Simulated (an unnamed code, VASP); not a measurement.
One calculation of TiIn2Te3, two programs

```xyz
6
Lattice="7.0696 0.0000 0.0000 -3.5348 6.1224 0.0000 0.0000 0.0000 3.7092" Properties=species:S:1:pos:R:3 pbc="T T T"
Ti    0.0000    0.0000    1.8546
In    3.5348    2.0408    1.8546
In    0.0000    4.0816    1.8546
Te   -1.7674    3.0612    0.0000
Te    1.7674    3.0612    0.0000
Te    3.5348    0.0000    0.0000
```

Change from the starting cell: species swapped into the NdB2Ir3 type (P6/mmm, No. 191).

Alike in both runs: task relaxation of cell and atoms; functional PBE; k mesh 3 × 3 × 6; occupations gaussian, width 0.1 eV; no spin polarisation.

|  | VASP | unnamed code |
| --- | --- | --- |
| version | VASP 6.6.1 | unnamed code |
| potentials or method | VASP PAW PBE potentials, release 64 (Ti_sv, In_d, Te), cutoff 600 eV | scalar-relativistic, plane waves, PAW |
| valence electrons in the cell | 56 | 86 |

|  | VASP | unnamed code | unnamed code less VASP |
| --- | --- | --- | --- |
| gap on the k mesh at the Fermi level, each at its own relaxed structure (eV) | none | none | - |
| relaxed volume (Å³/atom) | 35.43 | 34.87 | -0.552 |
| relaxed cell length with the largest relative difference (Å) | 3.838 | 3.949 | +0.1109 |

A gap of «none» marks a metal or a gap that the smearing closes. VASP's potentials hold 56 valence electrons a cell and the unnamed code's 86, so a difference there can come from the potentials and not from the codes.

Spin-orbit coupling is off throughout. Noted on VASP's run: the volume moved by over 15 %.

Time and hardware:

|  | VASP | unnamed code |
| --- | --- | --- |
| wall time | not given | 123 s |
| run on | 1 core | 1 thread |
| processor | Intel Xeon Platinum 8559C (Emerald Rapids) | Intel Xeon at 2.5 GHz (Skylake/Cascade Lake) |
| launch command | `mpirun -np 1 vasp_std > vasp.out` | `dft run input.yaml --threads 1 --pin off --max-ram 2560MiB --backend cpu --events-out ev --progress --plain --runs-dir out` |

Each time is that of a single run on a host shared with other jobs, which can slow it. The unnamed code's time covers its whole relaxation, of 7 steps. The unnamed code was a development build. These times show the scale of the cost.
